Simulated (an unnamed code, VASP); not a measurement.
## BaTe: VASP beside the unnamed code

The input POSCAR:

```
BaTe
1.0
   -0.0474385061      3.5202722075      3.5202722075
    3.5202722075     -0.0474385061      3.5202722075
    3.5202722075      3.5202722075     -0.0474385061
Ba Te
1 1
Direct
    0.0000000000      0.0000000000      0.0000000000
    0.5000000000      0.5000000000      0.5000000000
```

File INCAR.step1:

```
PREC = Accurate ; ENCUT = 520
EDIFF = 1E-5 ; ISMEAR = 0
SIGMA = 0.01 ; LREAL = F
LASPH = T ; NELM = 60
ALGO = Normal ; ISIF = 2
LWAVE = T ; LCHARG = F
GGA = PE ; NBANDS = 15
```

The input INCAR.step2:

```
PREC = Accurate ; ENCUT = 520
EDIFF = 1E-6 ; ISMEAR = 0
SIGMA = 0.01 ; LREAL = F
LASPH = T ; NELM = 60
ALGO = Normal ; ISIF = 2
LWAVE = F ; LCHARG = F
GGA = PE ; LHFCALC = T
HFSCREEN = 0.2079 ; PRECFOCK = Normal
ISTART = 1 ; NBANDS = 15
```

Contents of KPOINTS:

```
Automatic mesh
0
Gamma
  4 4 4
```

Input for the unnamed code:

```yaml
crystal:
  lattice:
    - [-0.0474385061, 3.5202722075, 3.5202722075]
    - [3.5202722075, -0.0474385061, 3.5202722075]
    - [3.5202722075, 3.5202722075, -0.0474385061]
  atoms:
    - { symbol: Ba, position: [0.0, 0.0, 0.0] }
    - { symbol: Te, position: [0.5, 0.5, 0.5] }
kpoints:
  mp_grid: { grid: [4, 4, 4] }
  band_path:
    path:
      - [0.0, 0.0, 0.0]
      - [0.5, 0.0, 0.5]
      - [0.625, 0.25, 0.625]
      - [0.375, 0.375, 0.75]
      - [0.5, 0.5, 0.5]
      - [0.5, 0.25, 0.75]
      - [0.0, 0.5, 0.5]
    npoints: 1
hamiltonian:
  xc: hse06
scf:
  occupations: { method: fixed }
  n_extra_bands: 4
output:
  forces: true
  stress: true
  eigenvalues: true
```

Change from the starting cell: epitaxial_111 strain +1.0%.

Alike in both runs: task single point; functional HSE06; k mesh 4 × 4 × 4; no spin polarisation.

|  | VASP | unnamed code |
| --- | --- | --- |
| version | VASP 6.6.1 | unnamed code |
| potentials or method | VASP PAW PBE potentials, release 64 (Ba_sv, Te) | plane waves, PAW |
| plane-wave cutoff (eV) | 520 | 420 |
| occupations | gaussian, width 0.01 eV | fixed |
| valence electrons in the cell | 16 | 26 |

```csv
,VASP,unnamed code,unnamed code less VASP
gap on the k mesh at the Fermi level (eV),2.27,2.32,+0.048
pressure (GPa),-0.3,-0.5,-0.19
"traceless stress, the component that is largest in VASP (GPa)",0.16,0.16,0.000
```

VASP's potentials hold 16 valence electrons a cell and the unnamed code's 26, so a difference there can come from the potentials and not from the codes. The unnamed code's warnings: stress exchange threshold loose, stress scf threshold loose.

Spin-orbit coupling is off throughout.

Cost of the runs:

|  | VASP | unnamed code |
| --- | --- | --- |
| wall time | not given | 141 s |
| run on | 1 core | 2 threads |
| processor | Intel Xeon Platinum 8488C (Sapphire Rapids) | not recorded |
| launch command | `mpirun -np 1 vasp_std > vasp.out` | `dft run input.yaml --threads 2 --pin off --max-ram 2211MiB --backend cpu --events-out ev --progress --plain --runs-dir out` |

Each run was timed once on a shared host, so it is rough. A run may also have computed things that aren't shown. The unnamed code was a development build.
